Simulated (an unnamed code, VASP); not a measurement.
# BaMg6Mn in VASP and in the unnamed code

File INCAR:

```
ALGO = Normal
EDIFF = 1E-6
ENCUT = 520
GGA = PE
ISIF = 2
ISMEAR = -1
ISPIN = 2
LASPH = T
LCHARG = F
LMAXMIX = 4
LORBIT = 11
LREAL = F
LWAVE = F
MAGMOM = 0 4 0 0 0 0 0 0
NBANDS = 32
NELM = 150
PREC = Accurate
SIGMA = 0.05
```

Contents of KPOINTS:

```
k-points
0
Gamma
  5 5 5
```

File POSCAR:

```
BaMg6Mn
1.0
    5.1698630000      0.0000000000      0.0000000000
    0.0000000000      3.4355635000      5.9211415000
    0.0000000000     -3.4355635000      5.9211415000
Ba Mn Mg
1 1 6
Direct
    0.5000000000      0.6702360000      0.6702360000
    0.0000000000      0.8556590000      0.8556590000
    0.5000000000      0.1612840000      0.1612840000
    0.5000000000      0.6858000000      0.1510480000
    0.5000000000      0.1510480000      0.6858000000
    0.0000000000      0.3339980000      0.3339980000
    0.0000000000      0.8482310000      0.2937450000
    0.0000000000      0.2937450000      0.8482310000
```

The input input.yaml:

```yaml
crystal:
  lattice:
    - [5.169863, 0.0, 0.0]
    - [0.0, 3.4355635, 5.9211415]
    - [0.0, -3.4355635, 5.9211415]
  atoms:
    - { symbol: Ba, position: [0.5, 0.670236, 0.670236] }
    - { symbol: Mn, position: [0.0, 0.855659, 0.855659], spin: 4.0 }
    - { symbol: Mg, position: [0.5, 0.161284, 0.161284] }
    - { symbol: Mg, position: [0.5, 0.6858, 0.151048] }
    - { symbol: Mg, position: [0.5, 0.151048, 0.6858] }
    - { symbol: Mg, position: [0.0, 0.333998, 0.333998] }
    - { symbol: Mg, position: [0.0, 0.848231, 0.293745] }
    - { symbol: Mg, position: [0.0, 0.293745, 0.848231] }
hamiltonian:
  xc: pbe
  pseudopotentials: { kind: paw }
magnetization:
  spin_polarized: true
kpoints:
  mp_grid: { grid: [5, 5, 5] }
scf:
  occupations: { method: fermi_dirac, width: 0.05 }
output:
  forces: true
  stress: true
  eigenvalues: true
```

Alike in both runs: task single point; functional PBE; k mesh 5 × 5 × 5; occupations fermi-dirac, width 0.05 eV; collinear spin.

|  | VASP | unnamed code |
| --- | --- | --- |
| version | VASP 6.6.1 | unnamed code |
| potentials or method | VASP PAW PBE potentials, release 64 (Ba_sv, Mn_pv, Mg) | unnamed-code PAW |
| plane-wave cutoff (eV) | 520 | 420 |
| valence electrons in the cell | 35 | 85 |

VASP gave:

| Property | Result |
| --- | --- |
| gap on the k mesh at the Fermi level (eV) | none |
| pressure (GPa) | 0.1 |
| traceless stress, the component that is largest in VASP (GPa) | 0.05 |
| rms of the force components (eV/Å) | 0.028 |
| net moment per atom (μB) | 0.52 |
| size of the moment on the site where the two differ most (μB) | 3.94 |

Task: Which values does the unnamed code return?

Result: gap on the k mesh at the Fermi level (eV): none; pressure (GPa): 0.1; traceless stress, the component that is largest in VASP (GPa): 0.03; rms of the force components (eV/Å): 0.024; net moment per atom (μB): 0.52; size of the moment on the site where the two differ most (μB): 4.06.

Site moments also hang on the region over which each program counts them. Atom by atom the forces differ by 0.007 eV/Å (rms over components). A gap of «none» marks a metal or a gap that the smearing closes. VASP's potentials hold 35 valence electrons a cell and the unnamed code's 85, so a difference there can come from the potentials and not from the codes.

Spin-orbit coupling is off throughout.

Run times:

- unnamed code: 24 s of wall time on 4 threads of an Arm Neoverse V1, started by `dft run input.yaml --threads 4 --pin off --max-ram 10240MiB --backend cpu --events-out ev --progress --plain --runs-dir out`.

Each time is that of a single run on a host shared with other jobs, which can slow it. A time includes anything else that the run computed. The unnamed code was a development build.
